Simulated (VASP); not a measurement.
# Ti (Fm-3m) in VASP: single point with PBEsol

Aim: the single point of Ti with PBEsol.

Program: VASP 6.6.1. These are calculated values, not measurements. Logs are shortened: lines on timing, memory, paths and dates and some standing lists are left out, and cuts for length are marked.

## 1. The cell of the first run

The structure is cubic, space group Fm-3m (No. 225). The conventional cell has a = 4.056 Å, b = 4.056 Å, c = 4.056 Å, α = 90.00°, β = 90.00°, γ = 90.00°. Ti (site symmetry m-3m) has 12 Ti at 2.87 Å within 3.8 Å.

This isn't the form of Ti at room conditions, which is hcp.

## 2. Single point, PBEsol

The input, INCAR:

```
SYSTEM = Ti
PREC = Accurate ; ENCUT = 500
EDIFF = 1E-6 ; ISMEAR = 0
SIGMA = 0.1 ; LREAL = .False.
LASPH = .True. ; NELM = 120
ALGO = Normal ; ISIF = 2
LWAVE = .False. ; LCHARG = .True.
GGA = PS ; LELF = .True.
LVHAR = .True. ; NBANDS = 12
GGA_COMPAT = .False.
```

The input, KPOINTS:

```
Automatic mesh
0
Gamma
  18 18 18
  0 0 0
```

The input, POSCAR:

```
Ti
1.0
    0.0000000000      2.0278928326      2.0278928326
    2.0278928326      0.0000000000      2.0278928326
    2.0278928326      2.0278928326      0.0000000000
Ti
1
Direct
    0.0000000000      0.0000000000      0.0000000000
```

Potentials or basis: VASP PAW PBE potentials, release 64 (Ti_sv).

On the command line:

```bash
> cat potpaw_PBE.64/Ti_sv/POTCAR > POTCAR
> mpirun -np 1 vasp_std > vasp.out
```

OUTCAR:

```text
SYSTEM = Ti
   PREC = Accurate
   ENCUT = 500
   EDIFF = 1E-6
   ISMEAR = 0
   LREAL = .False.
   LASPH = .True.
   NELM = 120
   ISIF = 2
   GGA = PS

 ion  position               nearest neighbor table
   1  0.000  0.000  0.000-

  LATTYP: Found a face centered cubic cell.
 ALAT       =     4.0557856652

  Lattice vectors:

 A1 = (   0.0000000000,   2.0278928326,   2.0278928326)
 A2 = (   2.0278928326,   0.0000000000,   2.0278928326)
 A3 = (   2.0278928326,   2.0278928326,   0.0000000000)

Analysis of symmetry for initial positions (statically):
=====================================================================
 Subroutine PRICEL returns:
 Original cell was already a primitive cell.

 Routine SETGRP: Setting up the symmetry group for a
 face centered cubic supercell.

 Subroutine GETGRP returns: Found 48 space group operations
 (whereof 48 operations were pure point group operations)
 out of a pool of 48 trial point group operations.

The static configuration has the point symmetry O_h .

Analysis of symmetry for dynamics (positions and initial velocities):
=====================================================================
 Subroutine PRICEL returns:
 Original cell was already a primitive cell.

 Routine SETGRP: Setting up the symmetry group for a
 face centered cubic supercell.

 Subroutine GETGRP returns: Found 48 space group operations
 (whereof 48 operations were pure point group operations)
 out of a pool of 48 trial point group operations.

The dynamic configuration has the point symmetry O_h .

 Subroutine INISYM returns: Found 48 space group operations
 (whereof 48 operations are pure point group operations),
 and found     1 'primitive' translations

----------------------------------------------------------------------------------------

                                     Primitive cell

  volume of cell :      16.6788

  direct lattice vectors                    reciprocal lattice vectors
     0.000000000  2.027892833  2.027892833    -0.246561353  0.246561353  0.246561353
     2.027892833  0.000000000  2.027892833     0.246561353 -0.246561353  0.246561353
     2.027892833  2.027892833  0.000000000     0.246561353  0.246561353 -0.246561353

  length of vectors
     2.867873547  2.867873547  2.867873547     0.427056790  0.427056790  0.427056790

  position of ions in fractional coordinates (direct lattice)
     0.000000000  0.000000000  0.000000000

  ion indices of the primitive-cell ions
   primitive index   ion index
                 1           1

[... 81 lines left out ...]
   PSTRESS=    0.0 pullay stress
   NELECT =      12.0000    total number of electrons
   NUPDOWN=      -1.0000    fix difference up-down
   EMIN   =  10.00;   EMAX   =-10.00  energy-range for DOS
   EFERMI =   0.00;   METHOD = LEGACY
   ISMEAR =     0;   SIGMA  =   0.10  broadening in eV -4-tet -1-fermi 0-gaus
   EFERMI_NEDOS =   21; number of points for ismear=-14 and -15
   IALGO  =     38    algorithm
   IMIX   =      4    mixing-type and parameters
     AMIX     =   0.40;   BMIX     =  1.00
     AMIX_MAG =   1.60;   BMIX_MAG =  1.00
  volume/ion in A,a.u.               =      16.68       112.55
  Fermi-wavevector in a.u.,A,eV,Ry     =   1.466944  2.772122 29.278719  2.151925
  Thomas-Fermi vector in A             =   2.582621
   LORBIT       =      0    0 simple, 1 ext, 2 COOP (PROOUT), +10 PAW based schemes
   GGA     = PS    functional components
   LHFCALC =     F    Hartree Fock is set to
   AEXX    =    0.0000 exact exchange contribution
   IVDW    =     0    specifies the selected vdW correction
   LEPSILON=     F    determine dielectric tensor
   LRPA    =     F    only Hartree local field effects (RPA)
 non-spin polarized calculation
 Gauss-broadening in eV      SIGMA  =   0.10
  energy-cutoff  :      500.00
  volume of cell :       16.68
 maximum number of plane-waves:       444
 NGX is ok and might be reduce to    24

 number of electron      12.0000001 magnetization

 Free energy of the ion-electron system (eV)
  ---------------------------------------------------
  ext. energy  EPLUGINS =         0.00000000
  ---------------------------------------------------
  free energy    TOTEN  =        -8.28734793 eV

  energy without entropy =       -8.27884285  energy(sigma->0) =       -8.28309539

 E-fermi :   8.5310     XC(G=0): -11.8309

 val. band max:        8.5289583048   @ k =  -0.3333   0.3333   0.1111
 cond. band min:       8.5335111051   @ k =  -0.3333   0.0556   0.0000
 fundamental gap:      0.0045528003
 Fermi energy:         8.5310024465

 k-point     1 :       0.0000    0.0000    0.0000
  band No.  band energies     occupation
      1     -47.8810      2.00000
      2     -23.7843      2.00000
      3     -23.7843      2.00000
      4     -23.7843      2.00000
      5       2.3367      2.00000
      6       9.4301      0.00000
      7       9.4301      0.00000
      8       9.4301      0.00000
      9      11.1467      0.00000
     10      11.1467      0.00000
     11      24.0220      0.00000
     12      28.6535      0.00000
[... 331 lines left out ...]
 k-point    24 :      -0.2222    0.0556    0.0000
  band No.  band energies     occupation
      1     -47.8094      2.00000
      2     -24.1586      2.00000
      3     -23.8561      2.00000
      4     -23.8228      2.00000
      5       4.1477      2.00000
      6       8.5814      0.47559
      7       9.6691      0.00000
      8       9.7740      0.00000
      9      10.9404      0.00000
     10      11.4532      0.00000
     11      22.2054      0.00000
     12      24.8032      0.00000

 [... further k-points ...]

------------------------ aborting loop because EDIFF is reached ----------------------------------------

  FORCE on cell =-STRESS in cart. coord.  units (eV):
  Direction    XX          YY          ZZ          XY          YZ          ZX
  --------------------------------------------------------------------------------------
  -------------------------------------------------------------------------------------
  Total       -0.0331248     -0.0331248     -0.0331248     -0.0000000      0.0000000      0.0000000
  in kB       -3.1819877     -3.1819877     -3.1819877     -0.0000000      0.0000000      0.0000000
  external PRESSURE =      -3.1819877 kB  Pullay stress =       0.0000000 kB

 VOLUME and BASIS-vectors are now :
 -----------------------------------------------------------------------------
  energy-cutoff  :      500.00
  volume of cell :       16.68
      direct lattice vectors                 reciprocal lattice vectors
     0.000000000  2.027892833  2.027892833    -0.246561353  0.246561353  0.246561353
     2.027892833  0.000000000  2.027892833     0.246561353 -0.246561353  0.246561353
     2.027892833  2.027892833  0.000000000     0.246561353  0.246561353 -0.246561353

 POSITION                                       TOTAL-FORCE (eV/Angst)
 -----------------------------------------------------------------------------------
      0.00000      0.00000      0.00000        -0.000000     -0.000000      0.000000
 -----------------------------------------------------------------------------------
    total drift:                               -0.000000      0.000000     -0.000000

  FREE ENERGIE OF THE ION-ELECTRON SYSTEM (eV)
  ---------------------------------------------------
  free  energy   TOTEN  =        -8.2873479346 eV

  energy  without entropy=       -8.2788428493  energy(sigma->0) =       -8.28309539
```

OSZICAR:

```text
N       E                     dE             d eps       ncg     rms          rms(c)
DAV:   1     0.838382942402E+02    0.83838E+02   -0.63807E+03  4700   0.119E+03
DAV:   2    -0.528825244116E+01   -0.89127E+02   -0.86710E+02  4760   0.291E+02
DAV:   3    -0.929437742348E+01   -0.40061E+01   -0.39693E+01  6424   0.633E+01
DAV:   4    -0.937552016280E+01   -0.81143E-01   -0.81069E-01  5288   0.801E+00
DAV:   5    -0.937774454607E+01   -0.22244E-02   -0.22243E-02  5604   0.112E+00    0.906E+00
DAV:   6    -0.829757758385E+01    0.10802E+01   -0.21684E+00  5100   0.221E+01    0.234E+00
DAV:   7    -0.827766515960E+01    0.19912E-01   -0.11723E-01  5724   0.400E+00    0.132E+00
DAV:   8    -0.828715212793E+01   -0.94870E-02   -0.42291E-02  4860   0.269E+00    0.214E-01
DAV:   9    -0.828731294690E+01   -0.16082E-03   -0.48775E-03  5964   0.832E-01    0.903E-02
DAV:  10    -0.828736505582E+01   -0.52109E-04   -0.29230E-04  5040   0.206E-01    0.230E-02
DAV:  11    -0.828734887299E+01    0.16183E-04   -0.24433E-05  5584   0.601E-02    0.114E-02
DAV:  12    -0.828734793462E+01    0.93836E-06   -0.22920E-06  5040   0.210E-02
   1 F= -.82873479E+01 E0= -.82830954E+01  d E =-.850509E-02
```

Run time: 50 s. Hardware: 1 thread of Intel Xeon 8259CL, shared host; peak memory 0.16 GiB.

Results:

| Item | Value |
| --- | --- |
| Free energy | -8.2873 eV |
| Pressure | -0.3 GPa |
| Band gap on the k mesh | zero (bands 6 and 7 overlap by 1.35 eV) |

Caveat: the PAW data sets were made with another functional, which shifts forces and pressure a little.
